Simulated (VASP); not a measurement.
Set up this calculation in VASP 6.6.1, as the native input.

| Item | Value |
| --- | --- |
| Task | single point |
| Functional | PBE |
| Dispersion | D3(BJ) |
| Potentials or basis | VASP PAW PBE potentials, release 64 (H) |
| Cutoff | 400 eV |
| k mesh | 1 × 1 × 1 |
| Occupations | fermi-dirac, width 0.05 eV |
| Spin | no spin polarisation |
| Dipole correction | no |
| Further INCAR settings | ALGO = Normal; EDIFF = 1e-06; NBANDS = 30 |

The structure of H lies in POSCAR:

```
H
1.0
    7.1137870000      0.0000000000      0.0000000000
    0.0000000000      7.1137870000      0.0000000000
    0.0000000000      0.0000000000      7.1137870000
H
24
Direct
   -0.0600664597      0.8798970225      0.4055926892
   -0.0675730100      0.7982949166      0.4746135919
    0.9571132788      1.0885622524      0.0865502439
    0.8860681378      1.1570489811      0.0358880579
    0.6134426010      0.5335695320      0.9488898107
    0.5158293325      0.5215084455      0.9382063309
    0.8216017713      0.7488416507      0.9717608919
    0.8730933327      0.8363618422      0.9481588358
    0.8001223540      0.5757692773      0.3900454146
    0.7081038552      0.5336819896      0.4157138807
   -0.1604489985      1.0794110085      0.7422769335
   -0.1594931082      1.1297639359      0.6500194622
    0.3102426317      0.5329650719     -0.3919290808
    0.3067705007      0.4405389141     -0.3398892882
    0.1351600772      0.5110358238      1.1769539909
    0.1734519181      0.4235578040      1.1275991255
    0.3012038454      0.9898525216      0.8624941961
    0.3142629938      0.9346498567      0.7699836950
    0.9512092504      0.4579276832      0.8233308082
    0.9171626870      0.4789010410      0.7219783218
    0.3391583133      0.8504752813      0.3833682397
    0.3757211173      0.7835067314      0.4580541981
    0.4687939068      0.3114937234      0.3298102684
    0.3627603694      0.2964806228      0.3374573908
```

These files were run (other wordings do the same):

INCAR

```
SYSTEM = H
PREC     = Accurate       ! precision mode
ENCUT    = 400            ! plane-wave cutoff, eV
EDIFF    = 1E-6           ! SCF threshold, eV
ISMEAR   = -1             ! smearing method
SIGMA    = 0.05           ! smearing width, eV
LREAL    = .FALSE.        ! projectors in reciprocal space
LASPH    = .TRUE.         ! aspherical terms in the spheres
NELM     = 120            ! most SCF steps
ALGO     = Normal         ! electronic algorithm
ISIF     = 2              ! what is computed and relaxed
LWAVE    = .FALSE.        ! write WAVECAR
LCHARG   = .TRUE.         ! write CHGCAR
GGA      = PE             ! functional
IVDW     = 12             ! dispersion correction
LELF     = .TRUE.         ! ELF
LVHAR    = .TRUE.       
NBANDS   = 30             ! bands
GGA_COMPAT= .FALSE.
```

KPOINTS

```
Automatic mesh
0
G
  1 1 1
  0 0 0
```

Potentials or basis: VASP PAW PBE potentials, release 64 (H).

Launch:

```console
$ cat potpaw_PBE.64/H/POTCAR > POTCAR
$ mpirun -np 1 vasp_gam > vasp.out
```

It gave:

```yaml
Pressure: -0.5 GPa
Largest_force: 1.865 eV/Å
Dispersion_energy_per_atom: -0.015 eV
```

Caveat: the k points lie up to 0.88 Å⁻¹ apart; the atoms stand as in a frame of molecular dynamics.

It took 37 s on 1 thread of Intel Xeon 8259CL, on a shared host, peak memory 0.32 GiB.
